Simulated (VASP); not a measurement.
Set up this calculation in VASP 6.6.1, as the native input.

```
Task                   : single point
Functional             : PBE
Potentials or basis    : VASP PAW PBE potentials, release 64 (Ru_pv, Cl, Br)
Cutoff                 : 520 eV
k mesh                 : 12 × 12 × 1
Occupations            : fermi-dirac, width 0.02 eV
Spin                   : no spin polarisation
Dipole correction      : yes
Further INCAR settings : ALGO = Normal; EDIFF = 1e-06; NBANDS = 21
```

The structure of RuBrCl lies in POSCAR:

```
RuBrCl
1.0
    3.6954924222      0.0000000000      0.0000000000
   -1.8477462111      3.2003903171      0.0000000000
    0.0000000000      0.0000000000     29.9556252544
Ru Cl Br
1 1 1
Direct
    0.0000000000      0.0000000000      0.3011555059
    0.3333333333      0.6666666667      0.3423622978
    0.6666666667      0.3333333333      0.2578154107
```

One way to write it, as run:

INCAR

```
SYSTEM = RuBrCl
PREC = Accurate ; ENCUT = 520
EDIFF = 1E-6 ; ISMEAR = -1
SIGMA = 0.02 ; LREAL = .FALSE.
LASPH = .TRUE. ; NELM = 60
ALGO = Normal ; ISIF = 2
LWAVE = .FALSE. ; LCHARG = .TRUE.
LDIPOL = .TRUE. ; IDIPOL = 3
DIPOL = 0.5 0.5 0.300 ; GGA = PE
LELF = .TRUE. ; LVHAR = .TRUE.
LVACPOTAV = .TRUE. ; NBANDS = 21
```

KPOINTS

```
regular mesh
0
G
  12 12 1
  0 0 0
```

Potentials or basis: VASP PAW PBE potentials, release 64 (Ru_pv, Cl, Br).

The run is started by

```bash
$ cat potpaw_PBE.64/Ru_pv/POTCAR potpaw_PBE.64/Cl/POTCAR potpaw_PBE.64/Br/POTCAR > POTCAR
$ mpirun -np 1 vasp_std > vasp.out
```

Results of the run:

The largest force is 0.007 eV/Å and the band gap on the k mesh is 1.14 eV.

Wall time 6.2 min on 1 thread of Oxide Virtual Turin-like Processor, on a shared host, peak memory 0.5 GiB.
